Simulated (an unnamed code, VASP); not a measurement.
One calculation of BaY3Si, two programs

File INCAR:

```
SYSTEM = BaY3Si
  ALGO = All
  EDIFF = 1E-6
  ENCUT = 500
  GGA = PE
  GGA_COMPAT = .FALSE.
  ISEARCH = 1
  ISIF = 2
  ISMEAR = 0
  KPAR = 4
  LASPH = .TRUE.
  LCHARG = .FALSE.
  LREAL = .FALSE.
  LWAVE = .FALSE.
  NBANDS = 58
  NELM = 300
  PREC = Accurate
  SIGMA = 0.2
```

KPOINTS

```
k-points
0
G
  4 4 2
  0 0 0
```

POSCAR

```
BaY3Si
1.0
   -3.9763169451      2.2957276586      3.2460478269
    0.0000000000     -4.5914553172      3.2460478269
    7.9526338901      4.5914553172      6.4920956538
Ba Y Si
2 6 2
Direct
    1.0000000000      1.0000000000      0.5000000000
    0.0000000000      0.0000000000      0.0000000000
    0.5000000000      1.0000000000      0.2500000000
    0.5000000000      1.0000000000      0.7500000000
    0.5000000000      0.5000000000      0.5000000000
    0.5000000000      0.5000000000      0.0000000000
    1.0000000000      0.5000000000      0.2500000000
    1.0000000000      0.5000000000      0.7500000000
    0.5000000000      0.5000000000      0.2500000000
    0.5000000000      0.5000000000      0.7500000000
```

Input for the unnamed code:

```yaml
crystal:
  lattice:
    - [-3.9763169451, 2.2957276586, 3.2460478269]
    - [0.0, -4.5914553172, 3.2460478269]
    - [7.9526338901, 4.5914553172, 6.4920956538]
  atoms:
    - { symbol: Ba, position: [1.0, 1.0, 0.5] }
    - { symbol: Ba, position: [0.0, 0.0, 0.0] }
    - { symbol: "Y", position: [0.5, 1.0, 0.25] }
    - { symbol: "Y", position: [0.5, 1.0, 0.75] }
    - { symbol: "Y", position: [0.5, 0.5, 0.5] }
    - { symbol: "Y", position: [0.5, 0.5, 0.0] }
    - { symbol: "Y", position: [1.0, 0.5, 0.25] }
    - { symbol: "Y", position: [1.0, 0.5, 0.75] }
    - { symbol: Si, position: [0.5, 0.5, 0.25] }
    - { symbol: Si, position: [0.5, 0.5, 0.75] }
basis:
  ecutwfc: 420
kpoints:
  mp_grid: { grid: [4, 4, 2] }
hamiltonian:
  xc: pbe
scf:
  occupations: { method: gaussian, width: 0.2 }
  lower_state_search: "off"
output:
  forces: true
  stress: true
  eigenvalues: true
```

Alike in both runs: task single point; functional PBE; k mesh 4 × 4 × 2; occupations gaussian, width 0.2 eV; no spin polarisation.

|  | VASP | unnamed code |
| --- | --- | --- |
| version | VASP 6.6.1 | unnamed code |
| potentials or method | VASP PAW PBE potentials, release 64 (Ba_sv, Y_sv, Si) | scalar-relativistic, plane waves, PAW |
| plane-wave cutoff (eV) | 500 | 420 |
| valence electrons in the cell | 94 | 94 |

```tsv
	VASP	unnamed code	unnamed code less VASP
gap on the k mesh at the Fermi level (eV)	none	none	-
pressure (GPa)	0.1	0.1	-0.04
```

A gap of «none» marks a metal or a gap that the smearing closes. With one functional, cell and mesh, what is left measures potentials, basis and numerics.

Neither program's run includes spin-orbit coupling.

How long it took:

|  | unnamed code | VASP |
| --- | --- | --- |
| wall time | 14 s | not given |
| run on | 1 thread | 4 cores (one MPI rank each) |
| processor | Arm Neoverse V2 | AMD EPYC 7R13 (Zen 3) |
| launch command | `dft run input.yaml --threads 1 --pin off --max-ram 2560MiB --backend cpu --events-out ev --progress --plain --runs-dir out` | `mpirun -np 4 vasp_std > vasp.out` |

Each time is that of a single run on a shared host, so it is rough. A run may also have computed things that aren't shown. The unnamed code was a development build.
